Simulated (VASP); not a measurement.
# Hf5S3 (Im-3m) in VASP: single point with PBE

Aim: the single point of Hf5S3 with PBE.

Program: VASP 6.6.1. These are calculated values, not measurements. Logs are shortened: lines on timing, memory, paths and dates and some standing lists are left out, and cuts for length are marked.

### Step 1. The cell of the first run

It takes space group Im-3m (No. 229, cubic). The conventional cell has a = 6.630 Å, b = 6.630 Å, c = 6.630 Å, α = 90.00°, β = 90.00°, γ = 90.00°. Hf (site symmetry m-3m) has 8 Hf at 2.87 Å and 6 S at 3.32 Å within 3.8 Å. Hf (site symmetry -3m) has 8 Hf at 2.87 to 3.32 Å and 6 S at 2.87 Å within 3.8 Å. Within 3.8 Å of S (site symmetry 4/mmm) lie 10 Hf at 2.87 to 3.32 Å and 4 S at 3.32 Å.

The cell was generated, and may not be a known phase.

### Step 2. Single point, PBE

INCAR

```
SYSTEM = Hf5S3
PREC = Accurate ; ENCUT = 500
EDIFF = 1E-6 ; ISMEAR = 0
SIGMA = 0.2 ; LREAL = .False.
LASPH = .True. ; NELM = 120
ALGO = Normal ; ISIF = 2
LWAVE = .False. ; LCHARG = .False.
GGA = PE ; NBANDS = 44
GGA_COMPAT = .False.
```

KPOINTS

```
regular mesh
0
Gamma
  4 4 4
  0 0 0
```

POSCAR

```
Hf5S3
1.0
   -3.3150345444      3.3150345444      3.3150345444
    3.3150345444     -3.3150345444      3.3150345444
    3.3150345444      3.3150345444     -3.3150345444
Hf S
5 3
Direct
    0.0000000000      0.0000000000      0.0000000000
    0.0000000000      0.0000000000      0.5000000000
    0.0000000000      0.5000000000      0.0000000000
    0.5000000000      0.0000000000      0.0000000000
    0.5000000000      0.5000000000      0.5000000000
    0.0000000000      0.5000000000      0.5000000000
    0.5000000000      0.5000000000      0.0000000000
    0.5000000000      0.0000000000      0.5000000000
```

Potentials or basis: VASP PAW PBE potentials, release 64 (Hf_pv, S).

On the command line:

```sh
$ cat potpaw_PBE.64/Hf_pv/POTCAR potpaw_PBE.64/S/POTCAR > POTCAR
$ mpirun -np 1 vasp_std > vasp.out
```

OUTCAR:

```text
SYSTEM = Hf5S3
   PREC = Accurate
   ENCUT = 500
   EDIFF = 1E-6
   ISMEAR = 0
   LREAL = .False.
   LASPH = .True.
   NELM = 120
   ISIF = 2
   GGA = PE

 ion  position               nearest neighbor table
   1  0.000  0.000  0.000-   2 2.87   3 2.87   4 2.87   5 2.87   2 2.87   3 2.87   4 2.87   5 2.87
                             7 3.32   6 3.32   8 3.32   8 3.32   7 3.32   6 3.32
   2  0.000  0.000  0.500-   1 2.87   6 2.87   7 2.87   8 2.87   1 2.87   6 2.87   8 2.87   7 2.87
                             4 3.32   3 3.32   5 3.32   4 3.32   5 3.32   3 3.32
   3  0.000  0.500  0.000-   1 2.87   6 2.87   7 2.87   8 2.87   6 2.87   1 2.87   7 2.87   8 2.87
                             4 3.32   2 3.32   5 3.32   5 3.32   4 3.32   2 3.32
   4  0.500  0.000  0.000-   1 2.87   6 2.87   7 2.87   8 2.87   8 2.87   7 2.87   1 2.87   6 2.87
                             3 3.32   5 3.32   5 3.32   2 3.32   3 3.32   2 3.32
   5  0.500  0.500  0.500-   1 2.87   6 2.87   7 2.87   8 2.87   7 2.87   8 2.87   6 2.87   1 2.87
                             3 3.32   4 3.32   4 3.32   3 3.32   2 3.32   2 3.32
   6  0.000  0.500  0.500-   2 2.87   3 2.87   4 2.87   5 2.87   3 2.87   2 2.87   5 2.87   4 2.87
                             1 3.32   1 3.32
   7  0.500  0.500  0.000-   2 2.87   3 2.87   4 2.87   5 2.87   5 2.87   4 2.87   3 2.87   2 2.87
                             1 3.32   1 3.32
   8  0.500  0.000  0.500-   2 2.87   3 2.87   4 2.87   5 2.87   4 2.87   5 2.87   2 2.87   3 2.87
                             1 3.32   1 3.32

  LATTYP: Found a body centered cubic cell.
 ALAT       =     6.6300690888

  Lattice vectors:

 A1 = (  -3.3150345444,   3.3150345444,   3.3150345444)
 A2 = (   3.3150345444,  -3.3150345444,   3.3150345444)
 A3 = (   3.3150345444,   3.3150345444,  -3.3150345444)

Analysis of symmetry for initial positions (statically):
=====================================================================
 Subroutine PRICEL returns:
 Original cell was already a primitive cell.

 Routine SETGRP: Setting up the symmetry group for a
 body centered cubic supercell.

 Subroutine GETGRP returns: Found 48 space group operations
 (whereof 48 operations were pure point group operations)
 out of a pool of 48 trial point group operations.

The static configuration has the point symmetry O_h .

Analysis of symmetry for dynamics (positions and initial velocities):
=====================================================================
 Subroutine PRICEL returns:
 Original cell was already a primitive cell.

 Routine SETGRP: Setting up the symmetry group for a
 body centered cubic supercell.

 Subroutine GETGRP returns: Found 48 space group operations
 (whereof 48 operations were pure point group operations)
 out of a pool of 48 trial point group operations.
[... 106 lines left out ...]
   PSTRESS=    0.0 pullay stress
   NELECT =      68.0000    total number of electrons
   NUPDOWN=      -1.0000    fix difference up-down
   EMIN   =  10.00;   EMAX   =-10.00  energy-range for DOS
   EFERMI =   0.00;   METHOD = LEGACY
   ISMEAR =     0;   SIGMA  =   0.20  broadening in eV -4-tet -1-fermi 0-gaus
   EFERMI_NEDOS =   21; number of points for ismear=-14 and -15
   IALGO  =     38    algorithm
   IMIX   =      4    mixing-type and parameters
     AMIX     =   0.40;   BMIX     =  1.00
     AMIX_MAG =   1.60;   BMIX_MAG =  1.00
  volume/ion in A,a.u.               =      18.22       122.92
  Fermi-wavevector in a.u.,A,eV,Ry     =   1.269803  2.399580 21.938036  1.612400
  Thomas-Fermi vector in A             =   2.402825
   LORBIT       =      0    0 simple, 1 ext, 2 COOP (PROOUT), +10 PAW based schemes
   GGA     = PE    functional components
   LHFCALC =     F    Hartree Fock is set to
   AEXX    =    0.0000 exact exchange contribution
   IVDW    =     0    specifies the selected vdW correction
   LEPSILON=     F    determine dielectric tensor
   LRPA    =     F    only Hartree local field effects (RPA)
 non-spin polarized calculation
 Gauss-broadening in eV      SIGMA  =   0.20
  energy-cutoff  :      500.00
  volume of cell :      145.72
 maximum number of plane-waves:      3781
 NGX is ok and might be reduce to    42

 number of electron      67.9999993 magnetization

 Free energy of the ion-electron system (eV)
  ---------------------------------------------------
  ext. energy  EPLUGINS =         0.00000000
  ---------------------------------------------------
  free energy    TOTEN  =       -65.93857775 eV

  energy without entropy =      -65.74781425  energy(sigma->0) =      -65.84319600

 E-fermi :   7.2999     XC(G=0): -11.6057

 val. band max:        7.2800165663   @ k =   0.2500   0.0000   0.0000
 cond. band min:       7.3224738843   @ k =  -0.2500   0.2500   0.2500
 fundamental gap:      0.0424573181
 Fermi energy:         7.2999136951

 k-point     1 :       0.0000    0.0000    0.0000
  band No.  band energies     occupation
      1     -24.1254      2.00000
      2     -24.1254      2.00000
      3     -24.1254      2.00000
      4     -24.0994      2.00000
      5     -24.0994      2.00000
      6     -24.0994      2.00000
[... 365 lines left out ...]
     43      11.2036      0.00000
     44      11.2057      0.00000

------------------------ aborting loop because EDIFF is reached ----------------------------------------

  FORCE on cell =-STRESS in cart. coord.  units (eV):
  Direction    XX          YY          ZZ          XY          YZ          ZX
  --------------------------------------------------------------------------------------
  -------------------------------------------------------------------------------------
  Total       -1.2229535     -1.2229535     -1.2229535      0.0000000     -0.0000000      0.0000000
  in kB      -13.4461012    -13.4461012    -13.4461012      0.0000000     -0.0000000      0.0000000
  external PRESSURE =     -13.4461012 kB  Pullay stress =       0.0000000 kB

 VOLUME and BASIS-vectors are now :
 -----------------------------------------------------------------------------
  energy-cutoff  :      500.00
  volume of cell :      145.72
      direct lattice vectors                 reciprocal lattice vectors
    -3.315034544  3.315034544  3.315034544     0.000000000  0.150827991  0.150827991
     3.315034544 -3.315034544  3.315034544     0.150827991  0.000000000  0.150827991
     3.315034544  3.315034544 -3.315034544     0.150827991  0.150827991  0.000000000

 POSITION                                       TOTAL-FORCE (eV/Angst)
 -----------------------------------------------------------------------------------
      0.00000      0.00000      0.00000        -0.000000      0.000000     -0.000000
      1.65752      1.65752     -1.65752        -0.000000      0.000000      0.000000
      1.65752     -1.65752      1.65752         0.000000     -0.000000     -0.000000
     -1.65752      1.65752      1.65752         0.000000      0.000000      0.000000
      1.65752      1.65752      1.65752         0.000000     -0.000000      0.000000
      3.31503      0.00000      0.00000        -0.000000      0.000000      0.000000
      0.00000      0.00000      3.31503        -0.000000      0.000000     -0.000000
      0.00000      3.31503      0.00000        -0.000000      0.000000     -0.000000
 -----------------------------------------------------------------------------------
    total drift:                               -0.000000     -0.000000      0.000000

  FREE ENERGIE OF THE ION-ELECTRON SYSTEM (eV)
  ---------------------------------------------------
  free  energy   TOTEN  =       -65.9385777515 eV

  energy  without entropy=      -65.7478142509  energy(sigma->0) =      -65.84319600
```

OSZICAR:

```text
N       E                     dE             d eps       ncg     rms          rms(c)
DAV:   1     0.314971722350E+03    0.31497E+03   -0.35270E+04   736   0.143E+03
DAV:   2    -0.450476693399E+02   -0.36002E+03   -0.34718E+03   848   0.345E+02
DAV:   3    -0.682478347765E+02   -0.23200E+02   -0.22673E+02   904   0.593E+01
DAV:   4    -0.687818353317E+02   -0.53400E+00   -0.52760E+00   856   0.976E+00
DAV:   5    -0.687968985431E+02   -0.15063E-01   -0.15034E-01   892   0.135E+00    0.912E+01
DAV:   6    -0.663549385118E+02    0.24420E+01   -0.11017E+01   816   0.124E+01    0.485E+01
DAV:   7    -0.660393230079E+02    0.31562E+00   -0.32250E+00   824   0.698E+00    0.168E+01
DAV:   8    -0.659483203985E+02    0.91003E-01   -0.60159E-01   896   0.334E+00    0.268E+00
DAV:   9    -0.659401844748E+02    0.81359E-02   -0.65997E-02   852   0.997E-01    0.915E-01
DAV:  10    -0.659386021752E+02    0.15823E-02   -0.76384E-03   868   0.388E-01    0.151E-01
DAV:  11    -0.659385754495E+02    0.26726E-04   -0.70535E-04   884   0.103E-01    0.615E-02
DAV:  12    -0.659385800464E+02   -0.45969E-05   -0.35150E-05   852   0.270E-02    0.181E-02
DAV:  13    -0.659385778736E+02    0.21728E-05   -0.68044E-06   804   0.120E-02    0.101E-02
DAV:  14    -0.659385777515E+02    0.12209E-06   -0.60352E-07   448   0.321E-03
   1 F= -.65938578E+02 E0= -.65843196E+02  d E =-.190764E+00
```

stdout:

```text
POSCAR found type information on POSCAR HfS
 POSCAR found :  2 types and       8 ions
 scaLAPACK will be used
 LDA part: xc-table for (Slater+PW92), standard interpolation
 POSCAR, INCAR and KPOINTS ok, starting setup
 FFT: planning ... GRIDC
 FFT: planning ... GRID_SOFT
 FFT: planning ... GRID
 WAVECAR not read
 entering main loop
```

Run time: 2.1 min. Hardware: 1 thread of Intel Xeon 8259CL, shared host; peak memory 0.26 GiB.

What came out:

- Free energy: -65.9386 eV
- Pressure: -1.3 GPa
- Band gap on the k mesh: zero (bands 34 and 35 overlap by 0.55 eV)

Caveat: spin-orbit coupling is left out, which moves the levels of the heavy elements.

The gap in the log of VASP goes by the Fermi energy; the results here count the filled bands.